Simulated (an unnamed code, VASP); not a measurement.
# Zn2Ag3: VASP beside the unnamed code

File INCAR:

```
SYSTEM = Zn2Ag3
PREC = Accurate ; ENCUT = 600
EDIFF = 1E-6 ; ISMEAR = 0
SIGMA = 0.1 ; LREAL = .False.
LASPH = .True. ; NELM = 100
ALGO = Fast ; ISIF = 3
LWAVE = .False. ; LCHARG = .False.
GGA = PE ; IBRION = 2
NSW = 90 ; EDIFFG = -0.04
```

File KPOINTS:

```
Automatic mesh
0
Gamma
  4 4 4
  0 0 0
```

Contents of POSCAR:

```
Zn2Ag3
1.0
    4.6020321300      0.0000000000      0.0000000000
    0.0000000000      4.6020321300      0.0000000000
    0.0000000000      0.0000000000      4.6020321300
Zn Ag
2 3
Direct
    0.5000000000      0.5000000000      0.5000000000
    0.0000000000      0.0000000000      0.0000000000
    0.0000000000      0.5000000000      0.5000000000
    0.5000000000      0.0000000000      0.5000000000
    0.5000000000      0.5000000000      0.0000000000
```

Input for the unnamed code:

```yaml
crystal:
  lattice:
    - [4.60203213, 0.0, 0.0]
    - [0.0, 4.60203213, 0.0]
    - [0.0, 0.0, 4.60203213]
  atoms:
    - { symbol: Zn, position: [0.5, 0.5, 0.5] }
    - { symbol: Zn, position: [0.0, 0.0, 0.0] }
    - { symbol: Ag, position: [0.0, 0.5, 0.5] }
    - { symbol: Ag, position: [0.5, 0.0, 0.5] }
    - { symbol: Ag, position: [0.5, 0.5, 0.0] }
basis:
  ecutwfc: 420
kpoints:
  mp_grid: { grid: [4, 4, 4] }
hamiltonian:
  xc: pbe
scf:
  occupations: { method: gaussian, width: 0.1 }
  lower_state_search: "off"
output:
  forces: true
  stress: true
  eigenvalues: true
relax:
  adjacent_minimum: "off"
  f_tol: 0.04
  max_steps: 70
  cell: { stress_tol: 0.4 }
```

Alike in both runs: task relaxation of cell and atoms; functional PBE; k mesh 4 × 4 × 4; occupations gaussian, width 0.1 eV; no spin polarisation.

|  | VASP | unnamed code |
| --- | --- | --- |
| version | VASP 6.6.1 | unnamed code |
| potentials or method | VASP PAW PBE potentials, release 64 (Zn, Ag), cutoff 600 eV | scalar-relativistic, plane waves, PAW |
| valence electrons in the cell | 57 | 81 |

The unnamed code gave:

| Item | Value |
| --- | --- |
| gap on the k mesh at the Fermi level, each at its own relaxed structure (eV) | none |
| relaxed volume (Å³/atom) | 22.94 |
| relaxed cell length with the largest relative difference (Å) | 4.859 |

Q: Estimate VASP's values.

A: gap on the k mesh at the Fermi level, each at its own relaxed structure (eV): none; relaxed volume (Å³/atom): 23.04; relaxed cell length with the largest relative difference (Å): 4.865.

A gap of «none» marks a metal or a gap that the smearing closes. VASP's potentials hold 57 valence electrons a cell and the unnamed code's 81, so a difference there can come from the potentials and not from the codes.

Noted on VASP's run: the volume moved by over 15 %.

How long it took:

|  | VASP | unnamed code |
| --- | --- | --- |
| wall time | not given | 14 s |
| run on | 1 core | 1 thread |
| processor | Intel Xeon Platinum 8488C (Sapphire Rapids) | Intel Xeon Platinum 8488C (Sapphire Rapids) |
| launch command | `mpirun -np 1 vasp_std > vasp.out` | `dft run input.yaml --threads 1 --pin off --max-ram 2048MiB --backend cpu --events-out ev --progress --plain --runs-dir out` |

Each time is that of a single run on a shared host, so it is rough. The unnamed code's time covers its whole relaxation, of 5 steps. The unnamed code was a development build. These times show the scale of the cost.
